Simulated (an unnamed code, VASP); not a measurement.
**One calculation of TiO2, two programs**

INCAR

```
PREC = Accurate
ENCUT = 520
EDIFF = 1E-6
ISMEAR = 0
SIGMA = 0.05
LREAL = False
LASPH = True
NELM = 120
ALGO = Normal
ISIF = 2
LWAVE = False
LCHARG = False
LDIPOL = True
IDIPOL = 3
DIPOL = 0.5 0.5 0.500
GGA = PS
NBANDS = 87
GGA_COMPAT = False
NELMDL = -8
```

Contents of KPOINTS:

```
Automatic mesh
0
Gamma
  13 9 1
```

Contents of POSCAR:

```
TiO2
1.0
    2.9389939992      0.0000000000      0.0000000000
    0.0000000000      4.5912476233      0.0000000000
    0.0000000000      0.0000000000     28.2738593696
O Ti
12 6
Direct
    0.5000000000      0.1955612568      0.2652626902
    0.5000000000      0.8044387432      0.3287750777
    0.0000000000      0.3044387432      0.3464551367
    0.0000000000      0.6955612568      0.4099675241
    0.5000000000      0.1955612568      0.4276475831
    0.5000000000      0.8044387432      0.4911599705
    0.0000000000      0.3044387432      0.5088400295
    0.0000000000      0.6955612568      0.5723524169
    0.5000000000      0.1955612568      0.5900324759
    0.5000000000      0.8044387432      0.6535448633
    0.0000000000      0.3044387432      0.6712249223
    0.0000000000      0.6955612568      0.7347373098
    0.0000000000      0.0000000000      0.2970188840
    0.5000000000      0.5000000000      0.3782113304
    0.0000000000      0.0000000000      0.4594037768
    0.5000000000      0.5000000000      0.5405962232
    0.0000000000      0.0000000000      0.6217886696
    0.5000000000      0.5000000000      0.7029811160
```

Input for the unnamed code:

```yaml
crystal:
  lattice:
    - [2.9389939992, 0.0, 0.0]
    - [0.0, 4.5912476233, 0.0]
    - [0.0, 0.0, 28.2738593696]
  atoms:
    - { symbol: O, position: [0.5, 0.1955612568, 0.2652626902] }
    - { symbol: Ti, position: [0.0, 0.0, 0.297018884] }
    - { symbol: O, position: [0.5, 0.8044387432, 0.3287750777] }
    - { symbol: O, position: [0.0, 0.3044387432, 0.3464551367] }
    - { symbol: Ti, position: [0.5, 0.5, 0.3782113304] }
    - { symbol: O, position: [0.0, 0.6955612568, 0.4099675241] }
    - { symbol: O, position: [0.5, 0.1955612568, 0.4276475831] }
    - { symbol: Ti, position: [0.0, 0.0, 0.4594037768] }
    - { symbol: O, position: [0.5, 0.8044387432, 0.4911599705] }
    - { symbol: O, position: [0.0, 0.3044387432, 0.5088400295] }
    - { symbol: Ti, position: [0.5, 0.5, 0.5405962232] }
    - { symbol: O, position: [0.0, 0.6955612568, 0.5723524169] }
    - { symbol: O, position: [0.5, 0.1955612568, 0.5900324759] }
    - { symbol: Ti, position: [0.0, 0.0, 0.6217886696] }
    - { symbol: O, position: [0.5, 0.8044387432, 0.6535448633] }
    - { symbol: O, position: [0.0, 0.3044387432, 0.6712249223] }
    - { symbol: Ti, position: [0.5, 0.5, 0.702981116] }
    - { symbol: O, position: [0.0, 0.6955612568, 0.7347373098] }
basis:
  ecutwfc: 420
kpoints:
  mp_grid: { grid: [13, 9, 1] }
hamiltonian:
  xc: pbesol
scf:
  occupations: { method: gaussian, width: 0.05 }
output:
  forces: true
  stress: true
  eigenvalues: true
efield:
  axis: 3
  dipole_correction: true
  ramp_width: 0.04
```

Alike in both runs: task single point; functional PBEsol; k mesh 13 × 9 × 1; occupations gaussian, width 0.05 eV; no spin polarisation.

```csv
,VASP,unnamed code
version,VASP 6.6.1,unnamed code
potentials or method,"VASP PAW PBE potentials, release 64 (O, Ti_sv)","scalar-relativistic, plane waves, PAW"
plane-wave cutoff (eV),520,420
valence electrons in the cell,144,144
```

|  | VASP | unnamed code | unnamed code less VASP |
| --- | --- | --- | --- |
| gap on the k mesh at the Fermi level (eV) | 2.06 | 2.08 | +0.027 |
| least direct gap on the mesh (eV) | 2.06 | 2.08 | +0.027 |
| rms of the force components (eV/Å) | 0.909 | 0.918 | +0.0094 |

VASP's potentials were made for PBE, not for PBEsol.

Run times:

|  | unnamed code | VASP |
| --- | --- | --- |
| wall time | 87 s | not given |
| run on | 2 threads | 1 core |
| processor | Arm Neoverse V2 | virtual AMD Turin |
| launch command | `dft run input.yaml --threads 2 --pin off --max-ram 5120MiB --backend cpu --events-out ev --progress --plain --runs-dir out` | `mpirun -np 1 vasp_std > vasp.out` |

Each time is that of a single run on a shared host, so it is rough. A run may also have computed things that aren't shown. The unnamed code was a development build. These times show the scale of the cost.
